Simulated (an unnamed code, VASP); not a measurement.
Si in VASP and in the unnamed code

INCAR

```
SYSTEM = Si
PREC = Accurate
ENCUT = 520
EDIFF = 1E-6
ISMEAR = 0
SIGMA = 0.1
LREAL = .FALSE.
LASPH = .TRUE.
NELM = 80
ALGO = Normal
ISIF = 2
LWAVE = .FALSE.
LCHARG = .FALSE.
GGA = PE
NBANDS = 21
```

File KPOINTS:

```
regular mesh
0
G
  4 4 4
  0 0 0
```

POSCAR

```
Si
1.0
    0.0000000000      4.4736161100      5.4658047600
    2.3417248400      0.0000000000      5.4658047600
    2.3417248400      4.4736161100      0.0000000000
Si
6
Direct
    0.8727657700      0.1272342300      0.8727657700
    0.1272342300      0.8727657700      0.1272342300
    0.8541378600      0.8541378600      0.6458621400
    0.6458621400      0.6458621400      0.8541378600
    0.1458621400      0.1458621400      0.3541378600
    0.3541378600      0.3541378600      0.1458621400
```

Input for the unnamed code:

```yaml
crystal:
  lattice:
    - [0.0, 4.47361611, 5.46580476]
    - [2.34172484, 0.0, 5.46580476]
    - [2.34172484, 4.47361611, 0.0]
  atoms:
    - { symbol: Si, position: [0.87276577, 0.12723423, 0.87276577] }
    - { symbol: Si, position: [0.12723423, 0.87276577, 0.12723423] }
    - { symbol: Si, position: [0.85413786, 0.85413786, 0.64586214] }
    - { symbol: Si, position: [0.64586214, 0.64586214, 0.85413786] }
    - { symbol: Si, position: [0.14586214, 0.14586214, 0.35413786] }
    - { symbol: Si, position: [0.35413786, 0.35413786, 0.14586214] }
basis:
  ecutwfc: 420
kpoints:
  mp_grid: { grid: [4, 4, 4] }
hamiltonian:
  xc: pbe
scf:
  occupations: { method: gaussian, width: 0.1 }
  lower_state_search: "off"
output:
  forces: true
  stress: true
  eigenvalues: true
```

Alike in both runs: task single point; functional PBE; k mesh 4 × 4 × 4; occupations gaussian, width 0.1 eV; no spin polarisation.

|  | VASP | unnamed code |
| --- | --- | --- |
| version | VASP 6.6.1 | unnamed code |
| potentials or method | VASP PAW PBE potentials, release 64 (Si) | scalar-relativistic, plane waves, PAW |
| plane-wave cutoff (eV) | 520 | 420 |
| valence electrons in the cell | 24 | 24 |

The unnamed code gave:

| Quantity | Value |
| --- | --- |
| gap on the k mesh at the Fermi level (eV) | none |
| pressure (GPa) | 19.7 |
| traceless stress, the component that is largest in VASP (GPa) | -6.93 |
| rms of the force components (eV/Å) | 1.010 |

**Question.** Which values does VASP return?

**Answer.** gap on the k mesh at the Fermi level (eV): none; pressure (GPa): 19.6; traceless stress, the component that is largest in VASP (GPa): -6.85; rms of the force components (eV/Å): 1.005.

Atom by atom the forces differ by 0.006 eV/Å (rms over components). A gap of «none» marks a metal or a gap that the smearing closes.

The k mesh is coarse, so the values compare programs but aren't converged.

Run times:

|  | VASP | unnamed code |
| --- | --- | --- |
| wall time | not given | 3.1 s |
| run on | 1 core | 1 thread |
| processor | Intel Xeon Platinum 8259CL (Skylake/Cascade Lake) | Arm Neoverse V1 |
| launch command | `mpirun -np 1 vasp_std > vasp.out` | `dft run input.yaml --threads 1 --pin off --max-ram 2560MiB --backend cpu --events-out ev --progress --plain --runs-dir out` |

Each time is that of a single run on a shared host, so it is rough. A time includes anything else that the run computed. The unnamed code was a development build. These times show the scale of the cost.
